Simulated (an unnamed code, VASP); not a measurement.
Two plane-wave programs on Mo4C3

INCAR

```
SYSTEM = Mo4C3
  PREC = Accurate
  ENCUT = 520
  EDIFF = 1E-7
  ISMEAR = 0
  SIGMA = 0.1
  LREAL = .False.
  LASPH = .True.
  NELM = 60
  ALGO = Normal
  ISIF = 2
  LWAVE = .False.
  LCHARG = .False.
  GGA = PE
  NBANDS = 43
```

The input KPOINTS:

```
Automatic mesh
0
Gamma
  6 6 4
  0 0 0
```

Contents of POSCAR:

```
Mo4C3
1.0
    4.4795693300      0.0000000000      0.0000000000
   -2.2397846700      3.8794208400      0.0000000000
    0.0000000000      0.0000000000      6.5030959100
Mo C
4 3
Direct
    0.3333333300      0.6666666700      0.0000000000
    0.6666666700      0.3333333300      0.0000000000
    0.0000000000      0.0000000000      0.2350542100
    0.0000000000      0.0000000000      0.7649457900
    0.3998182200      0.0000000000      0.5000000000
    0.0000000000      0.3998182200      0.5000000000
    0.6001817800      0.6001817800      0.5000000000
```

Input for the unnamed code:

```yaml
crystal:
  lattice:
    - [4.47956933, 0.0, 0.0]
    - [-2.23978467, 3.87942084, 0.0]
    - [0.0, 0.0, 6.50309591]
  atoms:
    - { symbol: Mo, position: [0.33333333, 0.66666667, 0.0] }
    - { symbol: Mo, position: [0.66666667, 0.33333333, 0.0] }
    - { symbol: Mo, position: [0.0, 0.0, 0.23505421] }
    - { symbol: Mo, position: [0.0, 0.0, 0.76494579] }
    - { symbol: C, position: [0.39981822, 0.0, 0.5] }
    - { symbol: C, position: [0.0, 0.39981822, 0.5] }
    - { symbol: C, position: [0.60018178, 0.60018178, 0.5] }
basis:
  ecutwfc: 420
kpoints:
  mp_grid: { grid: [6, 6, 4] }
hamiltonian:
  xc: pbe
scf:
  occupations: { method: gaussian, width: 0.1 }
  lower_state_search: "off"
output:
  forces: true
  stress: true
  eigenvalues: true
```

Alike in both runs: task single point; functional PBE; k mesh 6 × 6 × 4; occupations gaussian, width 0.1 eV; no spin polarisation.

```csv
,VASP,unnamed code
version,VASP 6.6.1,unnamed code
potentials or method,"VASP PAW PBE potentials, release 64 (Mo_sv, C)","scalar-relativistic, plane waves, PAW"
plane-wave cutoff (eV),520,420
valence electrons in the cell,68,68
```

VASP gave:

* gap on the k mesh at the Fermi level (eV): none
* rms of the force components (eV/Å): 0.891

Problem. Which values does the unnamed code return?

Solution. gap on the k mesh at the Fermi level (eV): none; rms of the force components (eV/Å): 0.892.

Atom by atom the forces differ by 0.002 eV/Å (rms over components). A gap of «none» marks a metal or a gap that the smearing closes. The functional is the same, so the differences come from potentials, cutoffs and numerics.

Run times:

- unnamed code: 3.4 s of wall time on 1 thread of an Intel Xeon 6975P-C (Granite Rapids), started by `dft run input.yaml --threads 1 --pin off --max-ram 2560MiB --backend cpu --events-out ev --progress --plain --runs-dir out`.

Each run was timed once on a shared host, so it is rough. A run may also have computed things that aren't shown. The unnamed code was a development build.
